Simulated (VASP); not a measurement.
# Zn3Cd2Se5 in VASP: further runs

Runs on Zn3Cd2Se5. Level: PBE. Tasks: single point.

Everything below comes from runs of VASP 6.6.1. Logs are shortened: lines on timing, memory, paths and dates and some standing lists are left out, and cuts for length are marked.

## 1. The cell of the first run

It takes space group I-4m2 (No. 119, tetragonal). The conventional cell has a = 4.164 Å, b = 4.164 Å, c = 29.840 Å, α = 90.00°, β = 90.00°, γ = 90.00°. Within 3.3 Å of Zn (site symmetry 2mm) lie 4 Se at 2.50 Å. Within 3.3 Å of Zn (site symmetry -4m2) lie 4 Se at 2.50 Å. Within 3.5 Å of Cd (site symmetry 2mm) lie 4 Se at 2.66 Å. Se (site symmetry 2mm) has 2 Zn at 2.50 Å and 2 Cd at 2.66 Å within 3.3 Å. Se (site symmetry 2mm) has 4 Zn at 2.50 Å within 3.3 Å. Se (site symmetry -4m2) has 4 Cd at 2.66 Å within 3.5 Å.

## 2. Single point, PBE

File INCAR:

```
SYSTEM = Zn3Cd2Se5
  PREC = Accurate
  ENCUT = 550
  EDIFF = 1E-6
  ISMEAR = 0
  SIGMA = 0.1
  LREAL = .False.
  LASPH = .True.
  NELM = 120
  ALGO = Normal
  ISIF = 2
  LWAVE = .False.
  LCHARG = .True.
  GGA = PE
  LVHAR = .True.
  NBANDS = 56
  GGA_COMPAT = .False.
  KPAR = 8
```

File KPOINTS:

```
regular mesh
0
Gamma
  6 6 6
  0 0 0
```

File POSCAR:

```
Zn3Cd2Se5
1.0
   -2.0820979573      2.0820979573     14.9197834641
    2.0820979573     -2.0820979573     14.9197834641
    2.0820979573      2.0820979573    -14.9197834641
Zn Cd Se
3 2 5
Direct
    0.4069474160      0.4069474160      0.0000000000
    0.0000000000      0.0000000000      0.0000000000
    0.5930525840      0.5930525840      0.0000000000
    0.8052091317      0.8052091317      0.0000000000
    0.1947908683      0.1947908683      0.0000000000
    0.3607682667      0.8607682667      0.5000000000
    0.9535215223      0.4535215223      0.5000000000
    0.5464784777      0.0464784777      0.5000000000
    0.1392317333      0.6392317333      0.5000000000
    0.7500000000      0.2500000000      0.5000000000
```

Potentials or basis: VASP PAW PBE potentials, release 64 (Zn, Cd, Se).

The run is started by

```console
$ cat potpaw_PBE.64/Zn/POTCAR potpaw_PBE.64/Cd/POTCAR potpaw_PBE.64/Se/POTCAR > POTCAR
$ mpirun -np 8 vasp_std > vasp.out
```

OUTCAR:

```text
SYSTEM = Zn3Cd2Se5
   PREC = Accurate
   ENCUT = 550
   EDIFF = 1E-6
   ISMEAR = 0
   LREAL = .False.
   LASPH = .True.
   NELM = 120
   ISIF = 2
   GGA = PE

 ion  position               nearest neighbor table
   1  0.407  0.407  0.000-   6 2.50   6 2.50   7 2.50   7 2.50
   2  0.000  0.000  0.000-   8 2.50   7 2.50   8 2.50   7 2.50
   3  0.593  0.593  0.000-   9 2.50   9 2.50   8 2.50   8 2.50
   4  0.805  0.805  0.000-  10 2.66  10 2.66   6 2.66   6 2.66
   5  0.195  0.195  0.000-  10 2.66  10 2.66   9 2.66   9 2.66
   6  0.361  0.861  0.500-   1 2.50   1 2.50   4 2.66   4 2.66
   7  0.954  0.454  0.500-   2 2.50   2 2.50   1 2.50   1 2.50
   8  0.546  0.046  0.500-   2 2.50   2 2.50   3 2.50   3 2.50
   9  0.139  0.639  0.500-   3 2.50   3 2.50   5 2.66   5 2.66
  10  0.750  0.250  0.500-   4 2.66   5 2.66   4 2.66   5 2.66

  LATTYP: Found a body centered tetragonal cell.
 ALAT       =     4.1641959146
 C/A-ratio  =     7.1657452099

  Lattice vectors:

 A1 = (  -2.0820979573,   2.0820979573,  14.9197834641)
 A2 = (   2.0820979573,  -2.0820979573,  14.9197834641)
 A3 = (   2.0820979573,   2.0820979573, -14.9197834641)

Analysis of symmetry for initial positions (statically):
=====================================================================
 Subroutine PRICEL returns:
 Original cell was already a primitive cell.

 Routine SETGRP: Setting up the symmetry group for a
 body centered tetragonal supercell.

 Subroutine GETGRP returns: Found  8 space group operations
 (whereof  8 operations were pure point group operations)
 out of a pool of 16 trial point group operations.

The static configuration has the point symmetry D_2d.

Analysis of symmetry for dynamics (positions and initial velocities):
=====================================================================
 Subroutine PRICEL returns:
 Original cell was already a primitive cell.

 Routine SETGRP: Setting up the symmetry group for a
 body centered tetragonal supercell.

 Subroutine GETGRP returns: Found  8 space group operations
 (whereof  8 operations were pure point group operations)
 out of a pool of 16 trial point group operations.

The dynamic configuration has the point symmetry D_2d.

 Subroutine INISYM returns: Found  8 space group operations
 (whereof  8 operations are pure point group operations),
 and found     1 'primitive' translations

----------------------------------------------------------------------------------------

                                     Primitive cell

  volume of cell :     258.7169

  direct lattice vectors                    reciprocal lattice vectors
    -2.082097957  2.082097957 14.919783464     0.000000000  0.240142400  0.033512551
     2.082097957 -2.082097957 14.919783464     0.240142400  0.000000000  0.033512551
     2.082097957  2.082097957-14.919783464     0.240142400  0.240142400  0.000000000

  length of vectors
    15.207570563 15.207570563 15.207570563     0.242469510  0.242469510  0.339612639

  position of ions in fractional coordinates (direct lattice)
     0.406947416  0.406947416  0.000000000
     0.000000000  0.000000000  0.000000000
     0.593052584  0.593052584  0.000000000
     0.805209132  0.805209132  0.000000000
     0.194790868  0.194790868  0.000000000
     0.360768267  0.860768267  0.500000000
     0.953521522  0.453521522  0.500000000
     0.546478478  0.046478478  0.500000000
     0.139231733  0.639231733  0.500000000
     0.750000000  0.250000000  0.500000000

  ion indices of the primitive-cell ions
   primitive index   ion index
                 1           1
                 2           2
                 3           3
                 4           4
                 5           5
                 6           6
                 7           7
                 8           8
                 9           9
                10          10

----------------------------------------------------------------------------------------

 KPOINTS: regular mesh

Automatic generation of k-mesh.
 Grid dimensions read from file:
 generate k-points for:    6    6    6

 Generating k-lattice:

  Cartesian coordinates                     Fractional coordinates (reciprocal lattice)
     0.000000000  0.040023733  0.005585425     0.166666667  0.000000000 -0.000000000
     0.040023733  0.000000000  0.005585425     0.000000000  0.166666667 -0.000000000
     0.040023733  0.040023733  0.000000000     0.000000000  0.000000000  0.166666667

  Length of vectors
     0.040411585  0.040411585  0.056602106

  Shift w.r.t. Gamma in fractional coordinates (k-lattice)
     0.000000000  0.000000000  0.000000000

 Subroutine IBZKPT returns following result:
 ===========================================

 Found     30 irreducible k-points:

 Following reciprocal coordinates:
            Coordinates               Weight
  0.000000  0.000000  0.000000      1.000000
  0.166667 -0.000000  0.000000      8.000000
  0.333333  0.000000 -0.000000      8.000000
  0.500000  0.000000  0.000000      4.000000
  0.166667  0.166667  0.000000      8.000000
  0.333333  0.166667  0.000000     16.000000
[... 16 lines left out ...]
 -0.333333 -0.333333  0.166667      8.000000
 -0.166667 -0.333333  0.166667      8.000000
 [... further k-points ...]
   k-points           NKPTS =     30   k-points in BZ     NKDIM =     30   number of bands    NBANDS=     56
   number of dos      NEDOS =    301   number of ions     NIONS =     10
   total plane-waves  NPLWV = ******
   dimension x,y,z NGX =   120 NGY =  120 NGZ =  120
   dimension x,y,z NGXF=   240 NGYF=  240 NGZF=  240
   ions per type =               3   2   5
   NGX,Y,Z   is equivalent  to a cutoff of  13.12, 13.12, 13.12 a.u.
   NGXF,Y,Z  is equivalent  to a cutoff of  26.24, 26.24, 26.24 a.u.
 SYSTEM =  Zn3Cd2Se5
   PREC   = accura    normal or accurate (medium, high low for compatibility)
   ISTART =      0    job   : 0-new  1-cont  2-samecut
   ICHARG =      2    charge: 1-file 2-atom 10-const
   ISPIN  =      1    spin polarized calculation?
   LNONCOLLINEAR =      F non collinear calculations
   LSORBIT =      F    spin-orbit coupling
   LASPH  =      T    aspherical Exc in radial PAW
   ENCUT  =  550.0 eV  40.42 Ry    6.36 a.u.  29.08 29.08 29.08*2*pi/ulx,y,z
   NELM   =    120;   NELMIN=  2; NELMDL= -5     # of ELM steps
   EDIFF  = 0.1E-05   stopping-criterion for ELM
   LREAL  =      F    real-space projection
   EDIFFG = 0.1E-04   stopping-criterion for IOM
   NSW    =      0    number of steps for IOM
   IBRION =     -1    ionic relax: 0-MD 1-quasi-New 2-CG
   NFREE  =      0    steps in history (QN), initial steepest desc. (CG)
   ISIF   =      2    stress and relaxation
   ISYM   =      2    0-nonsym 1-usesym 2-fastsym
   POTIM  = 0.5000    time-step for ionic-motion
   TEBEG  =    0.0;   TEEND  =   0.0 temperature during run
   PSTRESS=    0.0 pullay stress
   NELECT =      90.0000    total number of electrons
   NUPDOWN=      -1.0000    fix difference up-down
   EMIN   =  10.00;   EMAX   =-10.00  energy-range for DOS
   EFERMI =   0.00;   METHOD = LEGACY
   ISMEAR =     0;   SIGMA  =   0.10  broadening in eV -4-tet -1-fermi 0-gaus
   EFERMI_NEDOS =   21; number of points for ismear=-14 and -15
   IALGO  =     38    algorithm
   IMIX   =      4    mixing-type and parameters
     AMIX     =   0.40;   BMIX     =  1.00
     AMIX_MAG =   1.60;   BMIX_MAG =  1.00
  volume/ion in A,a.u.               =      25.87       174.59
  Fermi-wavevector in a.u.,A,eV,Ry     =   1.151368  2.175770 18.036532  1.325648
  Thomas-Fermi vector in A             =   2.288026
   LORBIT       =      0    0 simple, 1 ext, 2 COOP (PROOUT), +10 PAW based schemes
   GGA     = PE    functional components
   LHFCALC =     F    Hartree Fock is set to
   AEXX    =    0.0000 exact exchange contribution
   IVDW    =     0    specifies the selected vdW correction
   LEPSILON=     F    determine dielectric tensor
   LRPA    =     F    only Hartree local field effects (RPA)
 non-spin polarized calculation
 Gauss-broadening in eV      SIGMA  =   0.10
  energy-cutoff  :      550.00
  volume of cell :      258.72
 maximum number of plane-waves:      7640
 NGX is ok and might be reduce to   120

 number of electron      89.9999995 magnetization

 Free energy of the ion-electron system (eV)
  ---------------------------------------------------
  ext. energy  EPLUGINS =         0.00000000
  ---------------------------------------------------
  free energy    TOTEN  =       -28.95896721 eV

  energy without entropy =      -28.95896721  energy(sigma->0) =      -28.95896721

 E-fermi :   1.4332     XC(G=0):  -8.9627

 val. band max:        1.0431451047   @ k =   0.0000   0.0000   0.0000
 cond. band min:       1.8122426495   @ k =   0.0000   0.0000   0.0000
 fundamental gap:      0.7690975448
 Fermi energy:         1.4332129456

 k-point     1 :       0.0000    0.0000    0.0000
  band No.  band energies     occupation
      1     -11.8101      2.00000
      2     -11.5352      2.00000
      3     -11.3770      2.00000
      4     -11.1021      2.00000
      5     -10.9976      2.00000
      6      -6.8255      2.00000
[... 48 lines left out ...]
     55       6.9010      0.00000
     56       6.9074      0.00000

 k-point     2 :       0.1667   -0.0000    0.0000
  band No.  band energies     occupation
      1     -11.7145      2.00000
      2     -11.4712      2.00000
      3     -11.3192      2.00000
      4     -11.0934      2.00000
      5     -10.9956      2.00000
      6      -6.8080      2.00000
[... 48 lines left out ...]
     55       6.6543      0.00000
     56       7.0760      0.00000
[... 1237 lines left out ...]
     55       6.4858      0.00000
     56       7.2421      0.00000

 k-point    24 :      -0.1667   -0.3333    0.1667
  band No.  band energies     occupation
      1     -11.7115      2.00000
      2     -11.4904      2.00000
      3     -11.2829      2.00000
      4     -11.1272      2.00000
      5     -10.9819      2.00000
      6      -6.8080      2.00000
[... 48 lines left out ...]
     55       6.7506      0.00000
     56       7.1294      0.00000

 [... further k-points ...]

------------------------ aborting loop because EDIFF is reached ----------------------------------------

  FORCE on cell =-STRESS in cart. coord.  units (eV):
  Direction    XX          YY          ZZ          XY          YZ          ZX
  --------------------------------------------------------------------------------------
  -------------------------------------------------------------------------------------
  Total        0.4425145      0.4425145      0.4096737      0.0000000      0.0000000      0.0000000
  in kB        2.7403953      2.7403953      2.5370196      0.0000000      0.0000000      0.0000000
  external PRESSURE =       2.6726034 kB  Pullay stress =       0.0000000 kB

 VOLUME and BASIS-vectors are now :
 -----------------------------------------------------------------------------
  energy-cutoff  :      550.00
  volume of cell :      258.72
      direct lattice vectors                 reciprocal lattice vectors
    -2.082097957  2.082097957 14.919783464     0.000000000  0.240142400  0.033512551
     2.082097957 -2.082097957 14.919783464     0.240142400  0.000000000  0.033512551
     2.082097957  2.082097957-14.919783464     0.240142400  0.240142400  0.000000000

 POSITION                                       TOTAL-FORCE (eV/Angst)
 -----------------------------------------------------------------------------------
      0.00000      0.00000     12.14313         0.000000     -0.000000      0.002613
      0.00000      0.00000      0.00000        -0.000000      0.000000     -0.000000
      0.00000      0.00000     17.69643         0.000000     -0.000000     -0.002613
      0.00000      0.00000     24.02709         0.000000      0.000000      0.007782
      0.00000      0.00000      5.81248        -0.000000     -0.000000     -0.007782
      2.08210      0.00000     10.76517        -0.000000      0.000000      0.016268
      0.00000      2.08210     13.53289         0.000000      0.000000     -0.007041
      0.00000      2.08210      1.38690        -0.000000     -0.000000      0.007041
      2.08210      0.00000      4.15461        -0.000000     -0.000000     -0.016268
      0.00000      2.08210      7.45989        -0.000000      0.000000     -0.000000
 -----------------------------------------------------------------------------------
    total drift:                                0.000000     -0.000000     -0.000000

  FREE ENERGIE OF THE ION-ELECTRON SYSTEM (eV)
  ---------------------------------------------------
  free  energy   TOTEN  =       -28.9589672126 eV

  energy  without entropy=      -28.9589672123  energy(sigma->0) =      -28.95896721
```

Run time: 18 min. Hardware: 8 MPI ranks of Intel Xeon Platinum 8375C at 2.90GHz (Ice Lake), shared host; peak memory 2.9 GiB.

What came out:

| Quantity | Value |
| --- | --- |
| Free energy | -28.9590 eV |
| Pressure | 0.3 GPa |
| Largest force | 0.016 eV/Å |
| Band gap on the k mesh | 0.77 eV |

Forces in eV/Å, atoms in the order of the input:
```
Zn   0.000  0.000  0.003
Zn   0.000  0.000  0.000
Zn   0.000  0.000 -0.003
Cd   0.000  0.000  0.008
Cd   0.000  0.000 -0.008
Se   0.000  0.000  0.016
Se   0.000  0.000 -0.007
Se   0.000  0.000  0.007
Se   0.000  0.000 -0.016
Se   0.000  0.000  0.000
```

Caveat: semilocal functionals underestimate gaps, and a narrow one can read as zero. A k mesh can miss the band edges.

(Part 1 of 2 ends here.)
